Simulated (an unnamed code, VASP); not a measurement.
Ag: VASP beside the unnamed code

```
CELL_PARAMETERS angstrom
0.00000 2.01245 2.10439
2.01245 0.00000 2.10439
2.01245 2.01245 0.00000
ATOMIC_POSITIONS crystal
Ag 0.00000 0.00000 0.00000
```

Change from the starting cell: strain -0.015 along x and y, +0.030 along z, atoms carried along.

Alike in both runs: task single point; functional r2SCAN; k mesh 20 × 20 × 20; occupations gaussian, width 0.15 eV; no spin polarisation.

|  | VASP | unnamed code |
| --- | --- | --- |
| version | VASP 6.6.1 | unnamed code |
| potentials or method | VASP PAW PBE potentials, release 64 (Ag) | scalar-relativistic, plane waves, PAW |
| plane-wave cutoff (eV) | 520 | 500 |
| valence electrons in the cell | 11 | 19 |

```csv
,VASP,unnamed code,unnamed code less VASP
gap on the k mesh at the Fermi level (eV),none,none,-
pressure (GPa),1.7,1.6,-0.16
"traceless stress, the component that is largest in VASP (GPa)",-1.38,-1.35,+0.023
```

VASP's potentials were made for PBE, not for r2SCAN. A gap of «none» marks a metal or a gap that the smearing closes. VASP's potentials hold 11 valence electrons a cell and the unnamed code's 19, so a difference there can come from the potentials and not from the codes.

How long it took:

|  | VASP | unnamed code |
| --- | --- | --- |
| wall time | not given | 15 s |
| run on | 1 core | 1 thread |
| processor | Intel Xeon 6975P-C (Granite Rapids) | Intel Xeon Platinum 8488C (Sapphire Rapids) |
| launch command | `mpirun -np 1 vasp_std > vasp.out` | `dft run input.yaml --threads 1 --pin off --max-ram 2560MiB --backend cpu --events-out ev --progress --plain --runs-dir out` |

Each time is that of a single run on a host shared with other jobs, which can slow it. A time includes anything else that the run computed. The unnamed code was a development build. These times show the scale of the cost.
